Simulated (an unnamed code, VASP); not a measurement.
# One calculation of La3NO2, two programs

```xyz
6
Lattice="-1.8400 2.6046 5.5281 1.8400 -2.6046 5.5281 1.8400 2.6046 -5.5281" Properties=species:S:1:pos:R:3 pbc="T T T"
La    0.0000    2.6046    0.0000
La    1.8400    0.0000    1.8047
La    0.0000    2.6046    3.7233
N     0.0000    0.0000    0.0000
O     0.0000    0.0000    7.3407
O     0.0000    0.0000    3.7154
```

Change from the starting cell: species swapped into the NaCe2Se3 type (Immm, No. 71).

Alike in both runs: functional PBE; k mesh 10 × 10 × 10; occupations gaussian, width 0.1 eV; no spin polarisation.

The unnamed code relaxed the structure, and its values are those at the end. VASP's run is a single point on that final structure, the one shown.

```csv
,VASP,unnamed code
version,VASP 6.6.1,unnamed code
potentials or method,"VASP PAW PBE potentials, release 64 (La, N, O)","scalar-relativistic, plane waves, PAW"
plane-wave cutoff (eV),520,420
valence electrons in the cell,50,50
```

The unnamed code gave:

| Property | Result |
| --- | --- |
| gap on the k mesh at the Fermi level (eV) | none |
| pressure (GPa) | 0.0 |
| rms of the force components (eV/Å) | 0.001 |

Q: What did VASP give for the same quantities?

A: gap on the k mesh at the Fermi level (eV): none; pressure (GPa): -0.3; rms of the force components (eV/Å): 0.004.

A gap of «none» marks a metal or a gap that the smearing closes. With one functional, cell and mesh, what is left measures potentials, basis and numerics.

Spin-orbit coupling is off throughout.

Time and hardware:

|  | unnamed code | VASP |
| --- | --- | --- |
| wall time | 70 s | not given |
| run on | 1 thread | 1 core |
| processor | AMD EPYC 9R45 (Zen 5) | AMD EPYC 9R45 (Zen 5) |
| launch command | `dft run input.yaml --threads 1 --pin off --max-ram 2560MiB --backend cpu --events-out ev --progress --plain --runs-dir out` | `mpirun -np 1 vasp_std > vasp.out` |

Each time is that of a single run on a host shared with other jobs, which can slow it. The unnamed code's time covers its whole relaxation, of 6 steps. The unnamed code was a development build.
